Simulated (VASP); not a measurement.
Write the native input for VASP 6.6.1 that does the following.

```yaml
Task: relaxation of cell and atoms
Functional: LDA
Potentials_or_basis: VASP PAW LDA potentials, release 64 (Zn)
Cutoff: 500 eV
k_mesh: 20 × 20 × 20
Occupations: gaussian, width 0.1 eV
Spin: no spin polarisation
Dipole_correction: no
Further_INCAR_settings: ALGO = Normal; EDIFF = 1e-07; IBRION = 2; EDIFFG = -0.005; NSW = 100; ISIF = 3
```

The structure of Zn lies in POSCAR:

```
Zn
1.0
   -1.4989119690      1.4989119690      1.4989119690
    1.4989119690     -1.4989119690      1.4989119690
    1.4989119690      1.4989119690     -1.4989119690
Zn
1
Direct
    0.0000000000      0.0000000000      0.0000000000
```

This isn't the form of Zn at room conditions, which is hcp.

One way to write it, as run:

INCAR

```
SYSTEM = Zn
ALGO = Normal
EDIFF = 1E-7
EDIFFG = -0.005
ENCUT = 500
GGA_COMPAT = .False.
IBRION = 2
ISIF = 3
ISMEAR = 0
LASPH = .True.
LCHARG = .False.
LREAL = .False.
LWAVE = .False.
NELM = 120
NELMIN = 4
NSW = 100
PREC = Accurate
SIGMA = 0.1
```

KPOINTS

```
k-points
0
Gamma
  20 20 20
  0 0 0
```

Potentials or basis: VASP PAW LDA potentials, release 64 (Zn).

The run is started by

```sh
$ cat potpaw_LDA.64/Zn/POTCAR > POTCAR
$ mpirun -np 1 vasp_std > vasp.out
```

Results of the run:

```yaml
Relaxed_volume: 13.74 Å³/atom
Relaxed_cell: a = 2.614 Å, b = 2.614 Å, c = 2.614 Å, α = 109.47°, β = 109.47°, γ = 109.47°
Space_group_after_relaxing_to_0.1_Å: Im-3m (No. 229)
Energy_gained_by_relaxing: 1.6 meV/atom
Ionic_steps: 3
Pressure_after_relaxing: 0.0 GPa
Band_gap_on_the_k_mesh: zero (bands 6 and 7 overlap by 5.16 eV)
```

Run time: 40 s on 1 thread of Intel Xeon 8481C, on a shared host, peak memory 0.15 GiB.
